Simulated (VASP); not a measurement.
# ZnCu (Pm-3m) in VASP: single point with PBEsol

Aim: the single point of ZnCu with PBEsol.

Everything below comes from runs of VASP 6.6.1. Logs are shortened: lines on timing, memory, paths and dates and some standing lists are left out, and cuts for length are marked.

## Step 1: The cell of the first run

It takes space group Pm-3m (No. 221, cubic). The conventional cell has a = 2.945 Å, b = 2.945 Å, c = 2.945 Å, α = 90.00°, β = 90.00°, γ = 90.00°. Within 3.4 Å of Zn (site symmetry m-3m) lie 8 Cu at 2.55 Å and 6 Zn at 2.94 Å. Cu (site symmetry m-3m) has 8 Zn at 2.55 Å and 6 Cu at 2.94 Å within 3.4 Å.

## Step 2: Single point, PBEsol

Contents of INCAR:

```
SYSTEM = ZnCu
PREC     = Accurate       ! precision mode
ENCUT    = 600            ! plane-wave cutoff, eV
EDIFF    = 1E-6           ! SCF threshold, eV
ISMEAR   = 0              ! smearing method
SIGMA    = 0.05           ! smearing width, eV
LREAL    = .FALSE.        ! projectors in reciprocal space
LASPH    = .TRUE.         ! aspherical terms in the spheres
NELM     = 120            ! most SCF steps
ALGO     = Normal         ! electronic algorithm
ISIF     = 2              ! what is computed and relaxed
LWAVE    = .FALSE.        ! write WAVECAR
LCHARG   = .FALSE.        ! write CHGCAR
GGA      = PS             ! functional
NBANDS   = 18             ! bands
GGA_COMPAT= .FALSE.
```

Contents of KPOINTS:

```
Automatic mesh
0
G
  7 7 7
  0 0 0
```

Contents of POSCAR:

```
ZnCu
1.0
    2.9450000000      0.0000000000      0.0000000000
    0.0000000000      2.9450000000      0.0000000000
    0.0000000000      0.0000000000      2.9450000000
Zn Cu
1 1
Direct
    0.5000000000      0.5000000000      0.5000000000
    0.0000000000      0.0000000000      0.0000000000
```

Potentials or basis: VASP PAW PBE potentials, release 64 (Zn, Cu).

Launch:

```console
cat potpaw_PBE.64/Zn/POTCAR potpaw_PBE.64/Cu/POTCAR > POTCAR
mpirun -np 1 vasp_std > vasp.out
```

OUTCAR:

```text
SYSTEM = ZnCu
   PREC = Accurate
   ENCUT = 600
   EDIFF = 1E-6
   ISMEAR = 0
   LREAL = .FALSE.
   LASPH = .TRUE.
   NELM = 120
   ISIF = 2
   GGA = PS

 ion  position               nearest neighbor table
   1  0.500  0.500  0.500-   2 2.55   2 2.55   2 2.55   2 2.55   2 2.55   2 2.55   2 2.55   2 2.55

   2  0.000  0.000  0.000-   1 2.55   1 2.55   1 2.55   1 2.55   1 2.55   1 2.55   1 2.55   1 2.55

  LATTYP: Found a simple cubic cell.
 ALAT       =     2.9450000000

  Lattice vectors:

 A1 = (   2.9450000000,   0.0000000000,   0.0000000000)
 A2 = (   0.0000000000,   2.9450000000,   0.0000000000)
 A3 = (   0.0000000000,   0.0000000000,   2.9450000000)

Analysis of symmetry for initial positions (statically):
=====================================================================
 Subroutine PRICEL returns:
 Original cell was already a primitive cell.

 Routine SETGRP: Setting up the symmetry group for a
 simple cubic supercell.

 Subroutine GETGRP returns: Found 48 space group operations
 (whereof 48 operations were pure point group operations)
 out of a pool of 48 trial point group operations.

The static configuration has the point symmetry O_h .

Analysis of symmetry for dynamics (positions and initial velocities):
=====================================================================
 Subroutine PRICEL returns:
 Original cell was already a primitive cell.

 Routine SETGRP: Setting up the symmetry group for a
 simple cubic supercell.

 Subroutine GETGRP returns: Found 48 space group operations
 (whereof 48 operations were pure point group operations)
 out of a pool of 48 trial point group operations.

The dynamic configuration has the point symmetry O_h .

 Subroutine INISYM returns: Found 48 space group operations
 (whereof 48 operations are pure point group operations),
 and found     1 'primitive' translations

----------------------------------------------------------------------------------------

                                     Primitive cell

  volume of cell :      25.5421

  direct lattice vectors                    reciprocal lattice vectors
     2.945000000  0.000000000  0.000000000     0.339558574  0.000000000  0.000000000
     0.000000000  2.945000000  0.000000000     0.000000000  0.339558574  0.000000000
     0.000000000  0.000000000  2.945000000     0.000000000  0.000000000  0.339558574

  length of vectors
     2.945000000  2.945000000  2.945000000     0.339558574  0.339558574  0.339558574

  position of ions in fractional coordinates (direct lattice)
     0.500000000  0.500000000  0.500000000
     0.000000000  0.000000000  0.000000000

  ion indices of the primitive-cell ions
   primitive index   ion index
                 1           1
                 2           2

----------------------------------------------------------------------------------------

 KPOINTS: Automatic mesh

Automatic generation of k-mesh.
 Grid dimensions read from file:
 generate k-points for:    7    7    7

 Generating k-lattice:

  Cartesian coordinates                     Fractional coordinates (reciprocal lattice)
     0.048508368  0.000000000  0.000000000     0.142857143  0.000000000  0.000000000
     0.000000000  0.048508368  0.000000000     0.000000000  0.142857143  0.000000000
     0.000000000  0.000000000  0.048508368     0.000000000  0.000000000  0.142857143

  Length of vectors
     0.048508368  0.048508368  0.048508368

  Shift w.r.t. Gamma in fractional coordinates (k-lattice)
     0.000000000  0.000000000  0.000000000

 Subroutine IBZKPT returns following result:
 ===========================================

 Found     20 irreducible k-points:

 Following reciprocal coordinates:
            Coordinates               Weight
  0.000000  0.000000  0.000000      1.000000
  0.142857  0.000000  0.000000      6.000000
  0.285714  0.000000  0.000000      6.000000
  0.428571  0.000000  0.000000      6.000000
  0.142857  0.142857  0.000000     12.000000
  0.285714  0.142857  0.000000     24.000000
[... 12 lines left out ...]
  0.428571  0.428571  0.285714     24.000000
  0.428571  0.428571  0.428571      8.000000
   k-points           NKPTS =     20   k-points in BZ     NKDIM =     20   number of bands    NBANDS=     18
   number of dos      NEDOS =    301   number of ions     NIONS =      2
   total plane-waves  NPLWV =  13824
   dimension x,y,z NGX =    24 NGY =   24 NGZ =   24
   dimension x,y,z NGXF=    48 NGYF=   48 NGZF=   48
   ions per type =               1   1
   NGX,Y,Z   is equivalent  to a cutoff of  13.55, 13.55, 13.55 a.u.
   NGXF,Y,Z  is equivalent  to a cutoff of  27.10, 27.10, 27.10 a.u.
 SYSTEM =  ZnCu
   PREC   = accura    normal or accurate (medium, high low for compatibility)
   ISTART =      0    job   : 0-new  1-cont  2-samecut
   ICHARG =      2    charge: 1-file 2-atom 10-const
   ISPIN  =      1    spin polarized calculation?
   LNONCOLLINEAR =      F non collinear calculations
   LSORBIT =      F    spin-orbit coupling
   LASPH  =      T    aspherical Exc in radial PAW
   ENCUT  =  600.0 eV  44.10 Ry    6.64 a.u.   5.88  5.88  5.88*2*pi/ulx,y,z
   NELM   =    120;   NELMIN=  2; NELMDL= -5     # of ELM steps
   EDIFF  = 0.1E-05   stopping-criterion for ELM
   LREAL  =      F    real-space projection
   EDIFFG = 0.1E-04   stopping-criterion for IOM
   NSW    =      0    number of steps for IOM
   IBRION =     -1    ionic relax: 0-MD 1-quasi-New 2-CG
   NFREE  =      0    steps in history (QN), initial steepest desc. (CG)
   ISIF   =      2    stress and relaxation
   ISYM   =      2    0-nonsym 1-usesym 2-fastsym
   POTIM  = 0.5000    time-step for ionic-motion
   TEBEG  =    0.0;   TEEND  =   0.0 temperature during run
   PSTRESS=    0.0 pullay stress
   NELECT =      23.0000    total number of electrons
   NUPDOWN=      -1.0000    fix difference up-down
   EMIN   =  10.00;   EMAX   =-10.00  energy-range for DOS
   EFERMI =   0.00;   METHOD = LEGACY
   ISMEAR =     0;   SIGMA  =   0.05  broadening in eV -4-tet -1-fermi 0-gaus
   EFERMI_NEDOS =   21; number of points for ismear=-14 and -15
   IALGO  =     38    algorithm
   IMIX   =      4    mixing-type and parameters
     AMIX     =   0.40;   BMIX     =  1.00
     AMIX_MAG =   1.60;   BMIX_MAG =  1.00
  volume/ion in A,a.u.               =      12.77        86.18
  Fermi-wavevector in a.u.,A,eV,Ry     =   1.580880  2.987429 34.003415  2.499180
  Thomas-Fermi vector in A             =   2.681040
   LORBIT       =      0    0 simple, 1 ext, 2 COOP (PROOUT), +10 PAW based schemes
   GGA     = PS    functional components
   LHFCALC =     F    Hartree Fock is set to
   AEXX    =    0.0000 exact exchange contribution
   IVDW    =     0    specifies the selected vdW correction
   LEPSILON=     F    determine dielectric tensor
   LRPA    =     F    only Hartree local field effects (RPA)
 non-spin polarized calculation
 Gauss-broadening in eV      SIGMA  =   0.05
  energy-cutoff  :      600.00
  volume of cell :       25.54
 maximum number of plane-waves:       870
 NGX is ok and might be reduce to    24

 number of electron      23.0000000 magnetization

 Free energy of the ion-electron system (eV)
  ---------------------------------------------------
  ext. energy  EPLUGINS =         0.00000000
  ---------------------------------------------------
  free energy    TOTEN  =        -6.10118654 eV

  energy without entropy =       -6.09902542  energy(sigma->0) =       -6.10010598

 E-fermi :   5.4890     XC(G=0): -12.5654

 val. band max:        5.4732468575   @ k =   0.4286   0.2857   0.2857
 cond. band min:       5.5153376129   @ k =   0.2857   0.0000   0.0000
 fundamental gap:      0.0420907554
 Fermi energy:         5.4890067596

 k-point     1 :       0.0000    0.0000    0.0000
  band No.  band energies     occupation
      1      -5.0029      2.00000
      2      -2.4537      2.00000
      3      -2.4537      2.00000
      4      -1.7539      2.00000
      5      -1.7539      2.00000
      6      -1.7539      2.00000
[... 10 lines left out ...]
     17      17.6139      0.00000
     18      28.8001      0.00000

 k-point     2 :       0.1429    0.0000    0.0000
  band No.  band energies     occupation
      1      -4.6361      2.00000
      2      -2.4121      2.00000
      3      -2.3754      2.00000
      4      -1.7851      2.00000
      5      -1.7851      2.00000
      6      -1.7381      2.00000
[... 10 lines left out ...]
     17      20.3145      0.00000
     18      26.0270      0.00000

 k-point     3 :       0.2857    0.0000    0.0000
  band No.  band energies     occupation
      1      -3.6071      2.00000
      2      -2.3162      2.00000
      3      -2.1441      2.00000
      4      -1.8548      2.00000
      5      -1.8548      2.00000
      6      -1.7024      2.00000
[... 10 lines left out ...]
     17      22.3136      0.00000
     18      22.3139      0.00000

 k-point     4 :       0.4286    0.0000    0.0000
  band No.  band energies     occupation
      1      -2.5927      2.00000
      2      -2.2365      2.00000
      3      -1.9102      2.00000
      4      -1.9102      2.00000
      5      -1.6732      2.00000
      6      -1.3400      2.00000
[... 291 lines left out ...]
      4      -1.8570      2.00000
      5      -1.7271      2.00000
      6       0.2798      2.00000
[... 10 lines left out ...]
     17      17.4718      0.00000
     18      19.8975      0.00000

 k-point    19 :       0.4286    0.4286    0.2857
  band No.  band energies     occupation
      1      -2.4370      2.00000
      2      -2.2094      2.00000
      3      -2.2043      2.00000
      4      -1.8064      2.00000
      5      -1.5207      2.00000
      6       0.7331      2.00000
[... 10 lines left out ...]
     17      14.5361      0.00000
     18      16.9690      0.00000

 k-point    20 :       0.4286    0.4286    0.4286
  band No.  band energies     occupation
      1      -2.3535      2.00000
      2      -2.3082      2.00000
      3      -2.3082      2.00000
      4      -1.5159      2.00000
      5      -1.5159      2.00000
      6       0.9372      2.00000
[... 10 lines left out ...]
     17      11.6291      0.00000
     18      13.9609      0.00000

------------------------ aborting loop because EDIFF is reached ----------------------------------------

  FORCE on cell =-STRESS in cart. coord.  units (eV):
  Direction    XX          YY          ZZ          XY          YZ          ZX
  --------------------------------------------------------------------------------------
  -------------------------------------------------------------------------------------
  Total       -0.6699521     -0.6699521     -0.6699521      0.0000000     -0.0000000      0.0000000
  in kB      -42.0241006    -42.0241006    -42.0241006      0.0000000     -0.0000000      0.0000000
  external PRESSURE =     -42.0241006 kB  Pullay stress =       0.0000000 kB

 VOLUME and BASIS-vectors are now :
 -----------------------------------------------------------------------------
  energy-cutoff  :      600.00
  volume of cell :       25.54
      direct lattice vectors                 reciprocal lattice vectors
     2.945000000  0.000000000  0.000000000     0.339558574  0.000000000  0.000000000
     0.000000000  2.945000000  0.000000000     0.000000000  0.339558574  0.000000000
     0.000000000  0.000000000  2.945000000     0.000000000  0.000000000  0.339558574

 POSITION                                       TOTAL-FORCE (eV/Angst)
 -----------------------------------------------------------------------------------
      1.47250      1.47250      1.47250         0.000000      0.000000      0.000000
      0.00000      0.00000      0.00000         0.000000      0.000000      0.000000
 -----------------------------------------------------------------------------------
    total drift:                                0.000000      0.000000     -0.000000

  FREE ENERGIE OF THE ION-ELECTRON SYSTEM (eV)
  ---------------------------------------------------
  free  energy   TOTEN  =        -6.1011865370 eV

  energy  without entropy=       -6.0990254220  energy(sigma->0) =       -6.10010598
```

Wall time 19 s (1 thread of Intel Xeon 8259CL, shared host); peak memory 0.14 GiB.

Results:

| Item | Value |
| --- | --- |
| Free energy | -6.1012 eV |
| Pressure | -4.2 GPa |
| Band gap on the k mesh | zero (an odd number of electrons rules out a gap without spin polarisation) |

Caveat: the cell stands under tension; the PAW data sets were made with another functional, which shifts forces and pressure a little.

The gap in the log of VASP goes by the Fermi energy; the results here count the filled bands.